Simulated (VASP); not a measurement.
# AlP (F-43m) in VASP: vibrations by perturbation theory with PBE

Aim: the vibrations by perturbation theory of AlP with PBE.

Program: VASP 6.6.1. These are calculated values, not measurements. Logs are shortened: lines on timing, memory, paths and dates and some standing lists are left out, and cuts for length are marked.

## (1) The cell of the first run

The structure is cubic, space group F-43m (No. 216). Conventional cell: a = 5.507 Å, b = 5.507 Å, c = 5.507 Å, α = 90.00°, β = 90.00°, γ = 90.00°. Within 3.1 Å of Al (site symmetry -43m) lie 4 P at 2.38 Å. Within 3.1 Å of P (site symmetry -43m) lie 4 Al at 2.38 Å.

## (2) Vibrations by perturbation theory, PBE

The input, INCAR:

```
ALGO     = Normal         # electronic algorithm
EDIFF    = 1E-8           # SCF threshold, eV
ENCUT    = 500            # plane-wave cutoff, eV
GGA      = PE             # functional
GGA_COMPAT= False        
IBRION   = 8              # ionic algorithm
ISIF     = 2              # what is computed and relaxed
ISMEAR   = 0              # smearing method
LASPH    = True           # aspherical terms in the spheres
LCHARG   = False          # write CHGCAR
LEPSILON = True           # dielectric tensor by DFPT
LREAL    = False          # projectors in reciprocal space
LWAVE    = False          # write WAVECAR
NBANDS   = 11             # bands
NELM     = 120            # most SCF steps
NSW      = 1              # ionic steps
PREC     = Accurate       # precision mode
SIGMA    = 0.01           # smearing width, eV
```

The input, KPOINTS:

```
k-points
0
Gamma
  8 8 8
```

The input, POSCAR:

```
AlP
1.0
    0.0000000000      2.7534782194      2.7534782194
    2.7534782194      0.0000000000      2.7534782194
    2.7534782194      2.7534782194      0.0000000000
Al P
1 1
Direct
    0.0000000000      0.0000000000      0.0000000000
    0.2500000000      0.2500000000      0.2500000000
```

Potentials or basis: VASP PAW PBE potentials, release 64 (Al, P).

Started as:

```bash
$ cat potpaw_PBE.64/Al/POTCAR potpaw_PBE.64/P/POTCAR > POTCAR
$ mpirun -np 1 vasp_std > vasp.out
```

OUTCAR:

```text
EDIFF = 1E-8
   ENCUT = 500
   GGA = PE
   IBRION = 8
   ISIF = 2
   ISMEAR = 0
   LASPH = True
   LEPSILON = True
   LREAL = False
   NELM = 120
   NSW = 1
   PREC = Accurate

 ion  position               nearest neighbor table
   1  0.000  0.000  0.000-   2 2.38   2 2.38   2 2.38   2 2.38
   2  0.250  0.250  0.250-   1 2.38   1 2.38   1 2.38   1 2.38

  LATTYP: Found a face centered cubic cell.
 ALAT       =     5.5069564388

  Lattice vectors:

 A1 = (   0.0000000000,   2.7534782194,   2.7534782194)
 A2 = (   2.7534782194,   0.0000000000,   2.7534782194)
 A3 = (   2.7534782194,   2.7534782194,   0.0000000000)

Analysis of symmetry for initial positions (statically):
=====================================================================
 Subroutine PRICEL returns:
 Original cell was already a primitive cell.

 Routine SETGRP: Setting up the symmetry group for a
 face centered cubic supercell.

 Subroutine GETGRP returns: Found 24 space group operations
 (whereof 24 operations were pure point group operations)
 out of a pool of 48 trial point group operations.

The static configuration has the point symmetry T_d .

Analysis of symmetry for dynamics (positions and initial velocities):
=====================================================================
 Subroutine PRICEL returns:
 Original cell was already a primitive cell.

 Routine SETGRP: Setting up the symmetry group for a
 face centered cubic supercell.

 Subroutine GETGRP returns: Found 24 space group operations
 (whereof 24 operations were pure point group operations)
 out of a pool of 48 trial point group operations.

The dynamic configuration has the point symmetry T_d .

 Subroutine INISYM returns: Found 24 space group operations
 (whereof 24 operations are pure point group operations),
 and found     1 'primitive' translations

----------------------------------------------------------------------------------------

                                     Primitive cell

  volume of cell :      41.7518

  direct lattice vectors                    reciprocal lattice vectors
     0.000000000  2.753478219  2.753478219    -0.181588507  0.181588507  0.181588507
     2.753478219  0.000000000  2.753478219     0.181588507 -0.181588507  0.181588507
     2.753478219  2.753478219  0.000000000     0.181588507  0.181588507 -0.181588507

  length of vectors
     3.894006242  3.894006242  3.894006242     0.314520521  0.314520521  0.314520521

  position of ions in fractional coordinates (direct lattice)
     0.000000000  0.000000000  0.000000000
     0.250000000  0.250000000  0.250000000

  ion indices of the primitive-cell ions
   primitive index   ion index
                 1           1
                 2           2

----------------------------------------------------------------------------------------

 KPOINTS: k-points

Automatic generation of k-mesh.
 Grid dimensions read from file:
 generate k-points for:    8    8    8

 Generating k-lattice:

  Cartesian coordinates                     Fractional coordinates (reciprocal lattice)
    -0.022698563  0.022698563  0.022698563     0.125000000  0.000000000  0.000000000
     0.022698563 -0.022698563  0.022698563     0.000000000  0.125000000  0.000000000
[... 484 lines left out ...]
  ---------------------------------------------------
  free energy    TOTEN  =        -0.93253992 eV

  energy without entropy =       -0.93253992

------------------------ aborting loop because EDIFF is reached ----------------------------------------

--------------------------------------- Ionic step        2  -------------------------------------------

------------------------ aborting loop because EDIFF is reached ----------------------------------------

--------------------------------------- Ionic step        3  -------------------------------------------

------------------------ aborting loop because EDIFF is reached ----------------------------------------

 PIEZOELECTRIC TENSOR FIELD DIRECTION 3  (e Angst)
 -----------------------------------------------------------------------------
    -0.00070 -1.78460  0.00000           (  0.00000  0.03096  0.00000)
    -1.78460 -0.00070  0.00000           (  0.03096  0.00000  0.00000)
     0.00000  0.00000 -0.00025           (  0.00000  0.00000  0.00000)

 PIEZOELECTRIC TENSOR FIELD DIRECTION 3  (C/m^2)
 -----------------------------------------------------------------------------
    -0.00027 -0.68482  0.00000
    -0.68482 -0.00027  0.00000
     0.00000  0.00000 -0.00010

--------------------------------------- Ionic step        4  -------------------------------------------

------------------------ aborting loop because EDIFF is reached ----------------------------------------

[... ionic steps 5 to 6 ...]

--------------------------------------- Ionic step        7  -------------------------------------------

 Free energy of the ion-electron system (eV)
  ---------------------------------------------------
  ---------------------------------------------------
  free energy    TOTEN  =        -0.04956711 eV

  energy without entropy =       -0.04956711

------------------------ aborting loop because EDIFF is reached ----------------------------------------

 INTERNAL STRAIN TENSOR  FOR ION    2  DIRECTION 1   (eV/Angst):
 -----------------------------------------------------------------------------
     0.00163  0.00000  0.00000
     0.00000  0.00128 -7.43748
     0.00000 -7.43748  0.00128

 MACROSCOPIC STATIC DIELECTRIC TENSOR (including local field effects in DFT)
 ------------------------------------------------------
           8.354396     0.000000    -0.000000
           0.000000     8.354396     0.000000
          -0.000000    -0.000000     8.354396
 ------------------------------------------------------

 PIEZOELECTRIC TENSOR (including local field effects)  for field in x, y, z        (e  Angst)
          XX          YY          ZZ          XY          YZ          ZX
  --------------------------------------------------------------------------------
  x     0.00000     0.00000     0.00000     0.00000    -1.78749    -0.00000
  y    -0.00000     0.00000    -0.00000     0.00000    -0.00000    -1.78749
  z     0.00000     0.00000     0.00000    -1.78749     0.00000    -0.00000

 PIEZOELECTRIC TENSOR (including local field effects)  for field in x, y, z        (C/m^2)
          XX          YY          ZZ          XY          YZ          ZX
  --------------------------------------------------------------------------------
  x     0.00000     0.00000     0.00000     0.00000    -0.68593    -0.00000
  y    -0.00000     0.00000    -0.00000     0.00000    -0.00000    -0.68593
  z     0.00000     0.00000     0.00000    -0.68593     0.00000    -0.00000

 BORN EFFECTIVE CHARGES (including local field effects) (in |e|, cummulative output)
 ---------------------------------------------------------------------------------
 ion    1
    1     2.26040     0.00000     0.00000
    2     0.00000     2.26040     0.00000
    3     0.00000     0.00000     2.26040
 ion    2
    1    -2.26040     0.00000     0.00000
    2     0.00000    -2.26040     0.00000
    3     0.00000     0.00000    -2.26040

 INTERNAL STRAIN TENSOR FOR ION    2 for displacements in x,y,z  (eV/Angst):
          X           Y           Z          XY          YZ          ZX
  --------------------------------------------------------------------------------
  x     0.00000     0.00000     0.00000     0.00000    -7.43748     0.00000
  y    -0.00000     0.00000    -0.00000     0.00000     0.00000    -7.43748
  z     0.00000     0.00000     0.00000    -7.43748     0.00000     0.00000

 SECOND DERIVATIVES (NOT SYMMETRIZED)
 ------------------------------------
               1X          1Y          1Z          2X          2Y          2Z
  1X    -9.624425    0.000000    0.000000    9.624425    0.000000    0.000000
  1Y     0.000000   -9.624425    0.000000    0.000000    9.624425    0.000000
  1Z     0.000000    0.000000   -9.624425    0.000000    0.000000    9.624425
  2X     9.632130    0.000000    0.000000   -9.632130    0.000000    0.000000
  2Y     0.000000    9.632130    0.000000    0.000000   -9.632130    0.000000
  2Z     0.000000    0.000000    9.632130    0.000000    0.000000   -9.632130

 Eigenvectors and eigenvalues of the dynamical matrix
 ----------------------------------------------------

   1 f  =   12.774292 THz    80.263243 2PiTHz  426.104512 cm-1    52.830203 meV
             X         Y         Z           dx          dy          dz
      0.000000  0.000000  0.000000     0.730924    0.000000    0.000000
      1.376739  1.376739  1.376739    -0.682459    0.000000    0.000000
[... 21 lines left out ...]
   6 f/i=    0.002550 THz     0.016021 2PiTHz    0.085052 cm-1     0.010545 meV
             X         Y         Z           dx          dy          dz
      0.000000  0.000000  0.000000     0.381321    0.303035    0.478031
      1.376739  1.376739  1.376739     0.408401    0.324556    0.511979

--------------------------------------------------------------------------------------------------------

 MACROSCOPIC STATIC DIELECTRIC TENSOR IONIC CONTRIBUTION
 ------------------------------------------------------
           2.299929     0.000000     0.000000
           0.000000     2.299929     0.000000
           0.000000     0.000000     2.299929
 ------------------------------------------------------

 ELASTIC MODULI CONTR FROM IONIC RELAXATION (kBar)
 Direction    XX          YY          ZZ          XY          YZ          ZX
 --------------------------------------------------------------------------------
 XX          -0.0000     -0.0000     -0.0000      0.0000      0.0000     -0.0000
 YY          -0.0000     -0.0000     -0.0000      0.0000      0.0000     -0.0000
 ZZ          -0.0000     -0.0000     -0.0000      0.0000      0.0000     -0.0000
 XY           0.0000      0.0000      0.0000   -217.6012      0.0000      0.0000
 YZ           0.0000      0.0000      0.0000      0.0000   -217.6012      0.0000
 ZX          -0.0000     -0.0000     -0.0000      0.0000      0.0000   -217.6012
 --------------------------------------------------------------------------------

 PIEZOELECTRIC TENSOR IONIC CONTR  for field in x, y, z        (C/m^2)
          XX          YY          ZZ          XY          YZ          ZX
  --------------------------------------------------------------------------------
  x    -0.00000    -0.00000    -0.00000     0.00000     0.66567     0.00000
  y     0.00000     0.00000     0.00000     0.00000     0.00000     0.66567
  z    -0.00000    -0.00000    -0.00000     0.66567     0.00000     0.00000
```

It took 3.6 min on 1 thread of AMD EPYC 7R13 (Zen 3), shared host; peak memory 0.21 GiB.

Results:

- Electronic dielectric tensor (diagonal): 8.35
- Born charges (mean of the diagonal): Al +2.26; P -2.26 e
- Highest phonon frequency at Γ, LO-TO splitting left out: 426 cm⁻¹

Phonon frequencies in cm⁻¹ (negative: imaginary):
```tsv
q point	frequencies
(0.000, 0.000, 0.000)	0 0 0 426 426 426
```

Electronic dielectric tensor:
```
8.35 0.00 0.00
0.00 8.35 0.00
0.00 0.00 8.35
```

Born effective charge tensors (e):
atom 1, Al
```
2.26 0.00 0.00
0.00 2.26 0.00
0.00 0.00 2.26
```
atom 2, P
```
-2.26  0.00  0.00
 0.00 -2.26  0.00
 0.00  0.00 -2.26
```
